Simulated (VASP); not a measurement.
# PaRh3: single point with LDA

Crystal: PaRh3.

```
Pa Rh
1.0
     4.07169    0.00000    0.00000
     0.00000    4.07169    0.00000
     0.00000    0.00000    4.07169
Pa Rh
1 3
Direct
  0.00000 0.00000 0.00000
  0.00000 0.50000 0.50000
  0.50000 0.50000 0.00000
  0.50000 0.00000 0.50000
```

- Program: VASP 6.6.1
- Task: single point
- Functional: LDA
- Potentials or basis: VASP PAW LDA potentials, release 64 (Pa, Rh_pv)
- Cutoff: 520 eV
- k mesh: 8 × 8 × 8
- Occupations: gaussian, width 0.05 eV
- Spin: collinear spin
- Starting moments: [0.05, 0.0, 0.0, 0.0] μB
- Dipole correction: no
- Further INCAR settings: ALGO = Normal; EDIFF = 1e-07; NBANDS = 41

```
Pressure                                              : -14.9 GPa
Band gap on the k mesh                                : zero (filled and empty bands overlap)
Net moment                                            : 0.00 μB per cell
Valence electrons inside the program's atomic spheres : Pa 10.98; Rh 13.83
```

Levels at points of the mesh, in eV from the Fermi level:
Spin up:
```csv
k point,band 26,band 27,band 28,band 29,band 30,band 31,band 32,band 33
"(0.00, 0.00, 0.00)",0.11,0.60,0.60,0.60,0.92,0.92,0.92,0.92
"(0.50, 0.00, 0.00)",-1.69,-1.21,-0.96,-0.50,0.61,1.57,1.57,1.67
"(0.50, 0.50, 0.00)",-1.83,-1.57,-1.57,-1.44,-0.96,1.35,1.35,1.66
"(0.50, 0.50, 0.50)",-0.52,0.23,0.23,0.23,0.85,0.85,0.85,1.27
```
Spin down:
```
           k point  band 27  band 28  band 29  band 30  band 31  band 32
(0.00, 0.00, 0.00)     0.60     0.60     0.60     0.92     0.92     0.92
(0.50, 0.00, 0.00)    -1.21    -0.96    -0.50     0.61     1.57     1.57
(0.50, 0.50, 0.00)    -1.57    -1.57    -1.44    -0.96     1.35     1.35
(0.50, 0.50, 0.50)     0.23     0.23     0.23     0.85     0.85     0.85
```

Wall time 3.2 min on 1 thread of Intel(R) Xeon(R) Platinum 8559C (Emerald Rapids), on a shared host, peak memory 0.27 GiB.

Caveat: the cell stands under tension; spin-orbit coupling is left out, which moves the levels of the heavy elements.
